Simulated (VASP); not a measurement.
# AgO2 (Pnnm) in VASP: notebook, part 3 of 3

VASP 6.6.1. The steps go on from the part before.

## 5. Single point, PBE (13.57 Å³/atom)

This run uses another cell than the first one, of 13.57 Å³/atom.

File INCAR:

```
SYSTEM = AgO2
PREC = Accurate
ENCUT = 520
EDIFF = 1E-6
ISMEAR = 0
SIGMA = 0.1
LREAL = .False.
LASPH = .True.
NELM = 80
ALGO = Normal
ISIF = 2
LWAVE = .False.
LCHARG = .False.
GGA = PE
NBANDS = 32
```

File KPOINTS:

```
regular mesh
0
Gamma
  8 6 10
  0 0 0
```

File POSCAR:

```
AgO2
1.0
    4.2553301122      0.0000000000      0.0000000000
    0.0000000000      5.2941301853      0.0000000000
    0.0000000000      0.0000000000      3.6151100241
Ag O
2 4
Direct
    0.0000000000      0.0000000000      0.0000000000
    0.5000000000      0.5000000000      0.5000000000
    0.8689000512      0.5783070356      0.0000000000
    0.1310999488      0.4216929644      0.0000000000
    0.3689000512      0.9216929644      0.5000000000
    0.6310999488      0.0783070356      0.5000000000
```

Potentials or basis: VASP PAW PBE potentials, release 64 (Ag, O).

The run is started by

```
cat potpaw_PBE.64/Ag/POTCAR potpaw_PBE.64/O/POTCAR > POTCAR
mpirun -np 1 vasp_std > vasp.out
```

OUTCAR:

```text
SYSTEM = AgO2
   PREC = Accurate
   ENCUT = 520
   EDIFF = 1E-6
   ISMEAR = 0
   LREAL = .False.
   LASPH = .True.
   NELM = 80
   ISIF = 2
   GGA = PE

 ion  position               nearest neighbor table
   1  0.000  0.000  0.000-   3 2.30   4 2.30   5 2.43   6 2.43   5 2.43   6 2.43
   2  0.500  0.500  0.500-   5 2.30   6 2.30   3 2.43   4 2.43   3 2.43   4 2.43
   3  0.869  0.578  0.000-   4 1.39   1 2.30   2 2.43   2 2.43
   4  0.131  0.422  0.000-   3 1.39   1 2.30   2 2.43   2 2.43
   5  0.369  0.922  0.500-   6 1.39   2 2.30   1 2.43   1 2.43
   6  0.631  0.078  0.500-   5 1.39   2 2.30   1 2.43   1 2.43

  LATTYP: Found a simple orthorhombic cell.
 ALAT       =     3.6151100241
 B/A-ratio  =     1.1770956026
 C/A-ratio  =     1.4644451068

  Lattice vectors:

 A1 = (   0.0000000000,   0.0000000000,   3.6151100241)
 A2 = (   4.2553301122,   0.0000000000,   0.0000000000)
 A3 = (   0.0000000000,   5.2941301853,   0.0000000000)

Analysis of symmetry for initial positions (statically):
=====================================================================
 Subroutine PRICEL returns:
 Original cell was already a primitive cell.

 Routine SETGRP: Setting up the symmetry group for a
 simple orthorhombic supercell.

 Subroutine GETGRP returns: Found  8 space group operations
 (whereof  4 operations were pure point group operations)
 out of a pool of  8 trial point group operations.

The static configuration has the point symmetry C_2h.
 The point group associated with its full space group is D_2h.

Analysis of symmetry for dynamics (positions and initial velocities):
=====================================================================
 Subroutine PRICEL returns:
 Original cell was already a primitive cell.

 Routine SETGRP: Setting up the symmetry group for a
 simple orthorhombic supercell.

 Subroutine GETGRP returns: Found  8 space group operations
 (whereof  4 operations were pure point group operations)
 out of a pool of  8 trial point group operations.

The dynamic configuration has the point symmetry C_2h.
 The point group associated with its full space group is D_2h.

 Subroutine INISYM returns: Found  8 space group operations
 (whereof  4 operations are pure point group operations),
 and found     1 'primitive' translations

----------------------------------------------------------------------------------------

                                     Primitive cell

  volume of cell :      81.4422

  direct lattice vectors                    reciprocal lattice vectors
     4.255330112  0.000000000  0.000000000     0.234999395  0.000000000  0.000000000
     0.000000000  5.294130185  0.000000000     0.000000000  0.188888442  0.000000000
     0.000000000  0.000000000  3.615110024     0.000000000  0.000000000  0.276616754

  length of vectors
     4.255330112  5.294130185  3.615110024     0.234999395  0.188888442  0.276616754

  position of ions in fractional coordinates (direct lattice)
     0.000000000  0.000000000  0.000000000
     0.500000000  0.500000000  0.500000000
     0.868900051  0.578307036  0.000000000
     0.131099949  0.421692964  0.000000000
     0.368900051  0.921692964  0.500000000
     0.631099949  0.078307036  0.500000000

[... 28 lines left out ...]
     0.000000000  0.000000000  0.000000000

 Subroutine IBZKPT returns following result:
 ===========================================

 Found    120 irreducible k-points:

 Following reciprocal coordinates:
            Coordinates               Weight
  0.000000  0.000000  0.000000      1.000000
  0.125000  0.000000  0.000000      2.000000
  0.250000  0.000000  0.000000      2.000000
  0.375000  0.000000  0.000000      2.000000
  0.500000  0.000000  0.000000      1.000000
  0.000000  0.166667  0.000000      2.000000
[... 16 lines left out ...]
  0.250000  0.000000  0.100000      4.000000
  0.375000  0.000000  0.100000      4.000000
 [... further k-points ...]
   k-points           NKPTS =    120   k-points in BZ     NKDIM =    120   number of bands    NBANDS=     32
   number of dos      NEDOS =    301   number of ions     NIONS =      6
   total plane-waves  NPLWV =  35840
   dimension x,y,z NGX =    32 NGY =   40 NGZ =   28
   dimension x,y,z NGXF=    64 NGYF=   80 NGZF=   56
   ions per type =               2   4
   NGX,Y,Z   is equivalent  to a cutoff of  12.50, 12.56, 12.88 a.u.
   NGXF,Y,Z  is equivalent  to a cutoff of  25.00, 25.12, 25.75 a.u.
 SYSTEM =  AgO2
   PREC   = accura    normal or accurate (medium, high low for compatibility)
   ISTART =      0    job   : 0-new  1-cont  2-samecut
   ICHARG =      2    charge: 1-file 2-atom 10-const
   ISPIN  =      1    spin polarized calculation?
   LNONCOLLINEAR =      F non collinear calculations
   LSORBIT =      F    spin-orbit coupling
   LASPH  =      T    aspherical Exc in radial PAW
   ENCUT  =  520.0 eV  38.22 Ry    6.18 a.u.   7.91  9.84  6.72*2*pi/ulx,y,z
   NELM   =     80;   NELMIN=  2; NELMDL= -5     # of ELM steps
   EDIFF  = 0.1E-05   stopping-criterion for ELM
   LREAL  =      F    real-space projection
   EDIFFG = 0.1E-04   stopping-criterion for IOM
   NSW    =      0    number of steps for IOM
   IBRION =     -1    ionic relax: 0-MD 1-quasi-New 2-CG
   NFREE  =      0    steps in history (QN), initial steepest desc. (CG)
   ISIF   =      2    stress and relaxation
   ISYM   =      2    0-nonsym 1-usesym 2-fastsym
   POTIM  = 0.5000    time-step for ionic-motion
   TEBEG  =    0.0;   TEEND  =   0.0 temperature during run
   PSTRESS=    0.0 pullay stress
   NELECT =      46.0000    total number of electrons
   NUPDOWN=      -1.0000    fix difference up-down
   EMIN   =  10.00;   EMAX   =-10.00  energy-range for DOS
   EFERMI =   0.00;   METHOD = LEGACY
   ISMEAR =     0;   SIGMA  =   0.10  broadening in eV -4-tet -1-fermi 0-gaus
   EFERMI_NEDOS =   21; number of points for ismear=-14 and -15
   IALGO  =     38    algorithm
   IMIX   =      4    mixing-type and parameters
     AMIX     =   0.40;   BMIX     =  1.00
     AMIX_MAG =   1.60;   BMIX_MAG =  1.00
  volume/ion in A,a.u.               =      13.57        91.60
  Fermi-wavevector in a.u.,A,eV,Ry     =   1.353249  2.557269 24.916108  1.831282
  Thomas-Fermi vector in A             =   2.480520
   LORBIT       =      0    0 simple, 1 ext, 2 COOP (PROOUT), +10 PAW based schemes
   GGA     = PE    functional components
   LHFCALC =     F    Hartree Fock is set to
   AEXX    =    0.0000 exact exchange contribution
   IVDW    =     0    specifies the selected vdW correction
   LEPSILON=     F    determine dielectric tensor
   LRPA    =     F    only Hartree local field effects (RPA)
 non-spin polarized calculation
 Gauss-broadening in eV      SIGMA  =   0.10
  energy-cutoff  :      520.00
  volume of cell :       81.44
 maximum number of plane-waves:      2220
 NGX is ok and might be reduce to    32
   NGX = 15   NGY = 19   NGZ = 13

 number of electron      46.0000024 magnetization

 Free energy of the ion-electron system (eV)
  ---------------------------------------------------
  ext. energy  EPLUGINS =         0.00000000
  ---------------------------------------------------
  free energy    TOTEN  =       -25.10380421 eV

  energy without entropy =      -25.08482147  energy(sigma->0) =      -25.09431284

 E-fermi :   3.7137     XC(G=0): -10.3192

 val. band max:        3.7128544589   @ k =   0.0000   0.0000   0.4000
 cond. band min:       3.7157473232   @ k =   0.1250   0.0000   0.2000
 fundamental gap:      0.0028928643
 Fermi energy:         3.7136651621

 k-point     1 :       0.0000    0.0000    0.0000
  band No.  band energies     occupation
      1     -19.4280      2.00000
      2     -19.2511      2.00000
      3     -11.4565      2.00000
      4     -11.4015      2.00000
      5      -4.0495      2.00000
      6      -3.8892      2.00000
[... 829 lines left out ...]
     31      12.7068      0.00000
     32      13.4820      0.00000

 [... further k-points ...]
[... 5 lines left out ...]
  --------------------------------------------------------------------------------------
  -------------------------------------------------------------------------------------
  Total       -0.6329309     -0.8608322     -1.1446468     -0.0000000      0.0000000      0.0000000
  in kB      -12.4513797    -16.9347857    -22.5181498     -0.0000000      0.0000000      0.0000000
  external PRESSURE =     -17.3014384 kB  Pullay stress =       0.0000000 kB

 VOLUME and BASIS-vectors are now :
 -----------------------------------------------------------------------------
  energy-cutoff  :      520.00
  volume of cell :       81.44
      direct lattice vectors                 reciprocal lattice vectors
     4.255330112  0.000000000  0.000000000     0.234999395  0.000000000  0.000000000
     0.000000000  5.294130185  0.000000000     0.000000000  0.188888442  0.000000000
     0.000000000  0.000000000  3.615110024     0.000000000  0.000000000  0.276616754

 POSITION                                       TOTAL-FORCE (eV/Angst)
 -----------------------------------------------------------------------------------
      0.00000      0.00000      0.00000         0.000000     -0.000000      0.000000
      2.12767      2.64707      1.80756         0.000000     -0.000000      0.000000
      3.69746      3.06163      0.00000        -0.239663      0.175583      0.000000
      0.55787      2.23250      0.00000         0.239663     -0.175583      0.000000
      1.56979      4.87956      1.80756        -0.239663     -0.175583     -0.000000
      2.68554      0.41457      1.80756         0.239663      0.175583      0.000000
 -----------------------------------------------------------------------------------
    total drift:                                0.000000      0.000000      0.000000

  FREE ENERGIE OF THE ION-ELECTRON SYSTEM (eV)
  ---------------------------------------------------
  free  energy   TOTEN  =       -25.1038042148 eV

  energy  without entropy=      -25.0848214732  energy(sigma->0) =      -25.09431284
```

OSZICAR:

```text
N       E                     dE             d eps       ncg     rms          rms(c)
DAV:   1     0.334543511692E+03    0.33454E+03   -0.24396E+04  7720   0.139E+03
DAV:   2    -0.697981854201E+01   -0.34152E+03   -0.32273E+03  8928   0.337E+02
DAV:   3    -0.279971632983E+02   -0.21017E+02   -0.20637E+02  9224   0.866E+01
DAV:   4    -0.282009864188E+02   -0.20382E+00   -0.20372E+00  7968   0.929E+00
DAV:   5    -0.282024788429E+02   -0.14924E-02   -0.14923E-02  9104   0.768E-01    0.143E+01
DAV:   6    -0.257371506723E+02    0.24653E+01   -0.10767E+01  9104   0.336E+01    0.123E+01
DAV:   7    -0.251509595192E+02    0.58619E+00   -0.22401E+00  8280   0.155E+01    0.573E+00
DAV:   8    -0.251239949765E+02    0.26965E-01   -0.64561E-01  8056   0.632E+00    0.132E+00
DAV:   9    -0.251027120279E+02    0.21283E-01   -0.64490E-02  8112   0.267E+00    0.338E-01
DAV:  10    -0.251036517543E+02   -0.93973E-03   -0.14958E-02  8824   0.708E-01    0.122E-01
DAV:  11    -0.251038510425E+02   -0.19929E-03   -0.93173E-04  8296   0.263E-01    0.862E-02
DAV:  12    -0.251037863316E+02    0.64711E-04   -0.19699E-04  8824   0.165E-01    0.167E-02
DAV:  13    -0.251038048824E+02   -0.18551E-04   -0.59243E-05  8144   0.565E-02    0.132E-02
DAV:  14    -0.251038042148E+02    0.66756E-06   -0.79927E-06  9024   0.276E-02
   1 F= -.25103804E+02 E0= -.25094313E+02  d E =-.189827E-01
```

Run time: 2.7 min. Hardware: 1 thread of Oxide Virtual Turin-like, shared host; peak memory 0.32 GiB.

Results:

```
Free energy            : -25.1038 eV
Pressure               : -1.7 GPa
Largest force          : 0.297 eV/Å
Band gap on the k mesh : zero (bands 23 and 24 overlap by 2.11 eV)
```

Forces in eV/Å, atoms in the order of the input:
```
Ag   0.000  0.000  0.000
Ag   0.000  0.000  0.000
O   -0.240  0.176  0.000
O    0.240 -0.176  0.000
O   -0.240 -0.176  0.000
O    0.240  0.176  0.000
```

## 6. Single point, PBE (13.97 Å³/atom)

This run uses another cell than the first one, of 13.97 Å³/atom.

File INCAR:

```
SYSTEM = AgO2
ALGO = Normal
EDIFF = 1E-7
ENCUT = 520
GGA = PE
ISIF = 2
ISMEAR = 0
LASPH = .TRUE.
LCHARG = .TRUE.
LELF = .TRUE.
LREAL = .FALSE.
LVHAR = .TRUE.
LWAVE = .FALSE.
NBANDS = 32
NELM = 80
PREC = Accurate
SIGMA = 0.1
```

File KPOINTS:

```
k-points
0
G
  8 6 10
  0 0 0
```

File POSCAR:

```
AgO2
1.0
    4.3151152383      0.0000000000      0.0000000000
    0.0000000000      5.2962280041      0.0000000000
    0.0000000000      0.0000000000      3.6674057493
Ag O
2 4
Direct
    0.0000000000      0.0000000000      0.0000000000
    0.5000000000      0.5000000000      0.5000000000
    0.8709800116      0.5783597917      0.0000000000
    0.1290199884      0.4216402083      0.0000000000
    0.3709800116      0.9216402083      0.5000000000
    0.6290199884      0.0783597917      0.5000000000
```

Potentials or basis: VASP PAW PBE potentials, release 64 (Ag, O).

The run is started by

```
cat potpaw_PBE.64/Ag/POTCAR potpaw_PBE.64/O/POTCAR > POTCAR
mpirun -np 1 vasp_std > vasp.out
```

It took 3.3 min on 1 thread of Oxide Virtual Turin-like, shared host; peak memory 0.33 GiB.

The run converged. Its results:

```
Free energy            : -25.0610 eV
Pressure               : -3.3 GPa
Largest force          : 0.302 eV/Å
Band gap on the k mesh : zero (bands 23 and 24 overlap by 1.97 eV)
```

Forces in eV/Å, atoms in the order of the input:
```
Ag   0.000  0.000  0.000
Ag   0.000  0.000  0.000
O   -0.243  0.178  0.000
O    0.243 -0.178  0.000
O   -0.243 -0.178  0.000
O    0.243  0.178  0.000
```

Stress tensor (GPa, compression positive):
```
-2.78  0.00  0.00
 0.00 -3.21  0.00
 0.00  0.00 -3.77
```

Levels at points of the mesh, in eV from the Fermi level:
| k point | band 20 | band 21 | band 22 | band 23 | band 24 | band 25 | band 26 | band 27 |
| --- | --- | --- | --- | --- | --- | --- | --- | --- |
| (0.00, 0.00, 0.00) | -2.52 | -1.41 | 0.48 | 0.49 | 0.89 | 2.02 | 4.46 | 4.95 |
| (0.50, 0.00, 0.00) | -1.96 | -0.69 | -0.69 | -0.28 | -0.28 | 2.73 | 2.73 | 6.58 |
| (0.00, 0.50, 0.00) | -2.46 | -0.79 | -0.79 | 0.33 | 0.33 | 2.81 | 2.81 | 6.03 |
| (0.50, 0.50, 0.00) | -1.89 | -1.14 | -1.14 | -0.94 | -0.94 | 3.45 | 3.45 | 5.12 |
| (0.00, 0.00, 0.50) | -2.26 | -0.97 | -0.97 | -0.35 | -0.35 | 4.68 | 4.68 | 5.13 |
| (0.50, 0.00, 0.50) | -2.45 | -1.40 | -1.40 | 0.74 | 0.74 | 4.19 | 4.19 | 5.90 |
| (0.00, 0.50, 0.50) | -1.65 | -1.58 | -1.58 | -1.23 | -1.23 | 4.59 | 4.59 | 6.45 |
| (0.50, 0.50, 0.50) | -2.60 | -0.55 | -0.55 | -0.37 | -0.37 | 3.96 | 3.96 | 6.54 |

Caveat: the cell stands under tension.

## 7. Overview

```tsv
cell	gap on the mesh (eV)	pressure (GPa)	largest force (eV/Å)
a = 4.120, b = 5.195, c = 3.472 Å, 6 atoms, atomic positions A	none	5.8	0.28
a = 4.172, b = 5.232, c = 3.514 Å, 6 atoms, atomic positions A	none	2.7	0.29
a = 4.200, b = 5.270, c = 3.572 Å, 6 atoms, atomic positions B	none	0.3	0.30
a = 4.255, b = 5.294, c = 3.615 Å, 6 atoms, atomic positions B	none	-1.7	0.30
a = 4.315, b = 5.296, c = 3.667 Å, 6 atoms, atomic positions C	none	-3.3	0.30
```

Alike in all rows: task single point; level PBE; potentials or basis VASP PAW PBE potentials, release 64 (Ag, O); no spin polarisation; k mesh 8 × 6 × 10; cutoff (eV) 520; smearing gaussian 0.1 eV.

Caveats: the cell stands under pressure (at least some runs); the cell stands under tension (at least some runs).

Absolute energies hang on the potentials; compare differences alone.
